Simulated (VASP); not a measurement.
PtS2, 3 atoms in the cell. It takes space group P-3m1 (No. 164, trigonal). The conventional cell has a = 3.577 Å, b = 3.577 Å, c = 6.497 Å, α = 90.00°, β = 90.00°, γ = 120.00°. Pt (site symmetry -3m) has 6 S at 2.40 Å within 3.2 Å. S (site symmetry 3m) has 3 Pt at 2.40 Å and 3 S at 3.21 Å within 3.3 Å. 

* Program: VASP 6.6.1
* Task: vibrations by perturbation theory
* Functional: PBE
* Potentials or basis: VASP PAW PBE potentials, release 64 (Pt, S)
* Cutoff: 520 eV
* k mesh: 12 × 12 × 4
* Occupations: gaussian, width 0.01 eV
* Spin: no spin polarisation
* Dipole correction: no
* Further INCAR settings: ALGO = Normal; EDIFF = 1e-08; IBRION = 8; NSW = 1

Potentials or basis: VASP PAW PBE potentials, release 64 (Pt, S).

Command:

```console
$ cat potpaw_PBE.64/Pt/POTCAR potpaw_PBE.64/S/POTCAR > POTCAR
$ mpirun -np 1 vasp_std > vasp.out
```

Hardware: 1 thread of Intel(R) Xeon(R) 6975P-C (Granite Rapids), on a shared host.

How long does it take, and how much memory?

It took 13 min on 1 thread of Intel(R) Xeon(R) 6975P-C (Granite Rapids) (shared host), peak memory 0.79 GiB. Counts: scf iterations 197, k points 69.
